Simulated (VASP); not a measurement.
CoPtO2: single point with PBE

CoPtO2:

```
CELL_PARAMETERS angstrom
1.41518 0.81705 5.94859
-1.41518 0.81705 5.94859
0.00000 -1.63411 5.94859
ATOMIC_POSITIONS crystal
Co 0.50000 0.50000 0.50000
Pt 0.00000 0.00000 0.00000
O 0.88784 0.88784 0.88784
O 0.11216 0.11216 0.11216
```

* Program: VASP 6.6.1
* Task: single point
* Functional: PBE
* Potentials or basis: VASP PAW PBE potentials, release 64 (Co_sv, Pt_sv_GW, O)
* Cutoff: 700 eV
* k mesh: 14 × 14 × 14
* Occupations: gaussian, width 0.05 eV
* Spin: no spin polarisation
* Dipole correction: no
* Further INCAR settings: ALGO = Normal; EDIFF = 1e-06; NBANDS = 32

```
Pressure               : 4.0 GPa
Largest force          : 0.018 eV/Å
Band gap on the k mesh : zero (an odd number of electrons rules out a gap without spin polarisation)
```

Forces in eV/Å, atoms in the order of the input:
```
Co   0.000  0.000  0.000
Pt   0.000  0.000  0.000
O    0.000  0.000 -0.018
O    0.000  0.000  0.018
```

Stress tensor (GPa, compression positive):
```
3.92 0.00 0.00
0.00 3.92 0.00
0.00 0.00 4.21
```

Levels at points of the mesh, in eV from the Fermi level:
| k point | band 21 | band 22 | band 23 | band 24 | band 25 | band 26 | band 27 | band 28 |
| --- | --- | --- | --- | --- | --- | --- | --- | --- |
| (0.00, 0.00, 0.00) | -2.08 | -1.77 | -1.77 | -1.66 | 1.71 | 1.71 | 2.59 | 5.34 |
| (0.50, 0.00, 0.00) | -1.37 | -1.13 | -0.19 | 0.90 | 1.13 | 1.18 | 2.30 | 6.88 |
| (0.50, 0.50, 0.00) | -1.37 | -1.17 | -0.19 | 0.03 | 1.60 | 2.05 | 2.29 | 7.54 |
| (0.50, 0.50, 0.50) | -1.98 | -1.02 | -0.93 | -0.93 | 1.29 | 1.29 | 3.81 | 4.32 |

Wall time 62 min on 1 thread of Intel(R) Xeon(R) Platinum 8259CL CPU @ 2.50GHz (Skylake/Cascade Lake) (shared host), peak memory 0.86 GiB.

Caveat: the cell stands under pressure; spin-orbit coupling is left out, which moves the levels of the heavy elements; an odd number of electrons without spin polarisation forces a metal; a magnetic or distorted state may lie lower; the run has no spin polarisation; semilocal functionals often make such compounds metallic where correlation or magnetic order opens a gap, which also shifts bond lengths. With open d or f shells a metallic result of PBE can be an artefact of self-interaction; +U or a hybrid may open a gap.
